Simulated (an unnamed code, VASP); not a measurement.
**Two plane-wave programs on LiF**

The input POSCAR:

```
LiF
1.0
    0.0000000000      2.0340099532      2.0340099532
    2.0340099532      0.0000000000      2.0340099532
    2.0340099532      2.0340099532      0.0000000000
Li F
1 1
Direct
    0.0000000000      0.0000000000      0.0000000000
    0.5000000000      0.5000000000      0.5000000000
```

The input INCAR.step1:

```
SYSTEM = LiF
ALGO = Normal
EDIFF = 1E-5
ENCUT = 520
GGA = PE
ISIF = 2
ISMEAR = 0
LASPH = .True.
LCHARG = .False.
LREAL = .False.
LWAVE = .True.
NBANDS = 12
NELM = 60
PREC = Accurate
SIGMA = 0.02
```

File INCAR.step2:

```
SYSTEM = LiF
ALGO = Normal
EDIFF = 1E-6
ENCUT = 520
GGA = PE
HFSCREEN = 0.2079
ISIF = 2
ISMEAR = 0
ISTART = 1
LASPH = .True.
LCHARG = .False.
LHFCALC = .True.
LREAL = .False.
LWAVE = .False.
NBANDS = 12
NELM = 60
PREC = Accurate
PRECFOCK = Normal
SIGMA = 0.02
```

Contents of KPOINTS:

```
k-points
0
Gamma
  8 8 8
  0 0 0
```

Input for the unnamed code:

```yaml
crystal:
  lattice:
    - [0.0, 2.0340099532, 2.0340099532]
    - [2.0340099532, 0.0, 2.0340099532]
    - [2.0340099532, 2.0340099532, 0.0]
  atoms:
    - { symbol: Li, position: [0.0, 0.0, 0.0] }
    - { symbol: F, position: [0.5, 0.5, 0.5] }
basis:
  ecutwfc: 420
kpoints:
  mp_grid: { grid: [8, 8, 8] }
  band_path:
    path:
      - [[0.0, 0.0, 0.0], [0.5, 0.0, 0.5], [0.625, 0.25, 0.625]]
      - [[0.375, 0.375, 0.75], [0.0, 0.0, 0.0], [0.5, 0.5, 0.5], [0.5, 0.25, 0.75], [0.5, 0.0, 0.5]]
    npoints: 4
hamiltonian:
  xc: hse06
scf:
  occupations: { method: gaussian, width: 0.02 }
output:
  forces: true
  stress: true
  eigenvalues: true
  populations: true
  dos: { projected: true, de: 0.02 }
  bader: false
  write_density: true
  write_potential: true
  elf: true
  volumetric_format: npy
```

Alike in both runs: task single point; functional HSE06; k mesh 8 × 8 × 8; occupations gaussian, width 0.02 eV; no spin polarisation.

|  | VASP | unnamed code |
| --- | --- | --- |
| version | VASP 6.6.1 | unnamed code |
| potentials or method | VASP PAW PBE potentials, release 64 (Li_sv, F) | scalar-relativistic, plane waves, PAW |
| plane-wave cutoff (eV) | 520 | 420 |
| valence electrons in the cell | 10 | 10 |

|  | VASP | unnamed code | unnamed code less VASP |
| --- | --- | --- | --- |
| gap on the k mesh at the Fermi level (eV) | 11.11 | 11.12 | +0.011 |
| least direct gap on the mesh (eV) | 11.11 | 11.12 | +0.011 |

The functional is the same, so the differences come from potentials, cutoffs and numerics. The unnamed code's warnings: stress exchange threshold loose, stress scf threshold loose.

Noted on VASP's run: the cutoff is under 1.25 times that of the potentials, so the pressure is a little rough.

How long it took:

- unnamed code: 71 s of wall time on 1 thread of an Arm Neoverse V2, started by `dft run input.yaml --threads 1 --pin off --max-ram 2560MiB --backend cpu --events-out ev --progress --plain --runs-dir out`.

Each run was timed once on a host shared with other jobs, which can slow it. A run may also have computed things that aren't shown. The unnamed code was a development build. These times show the scale of the cost.
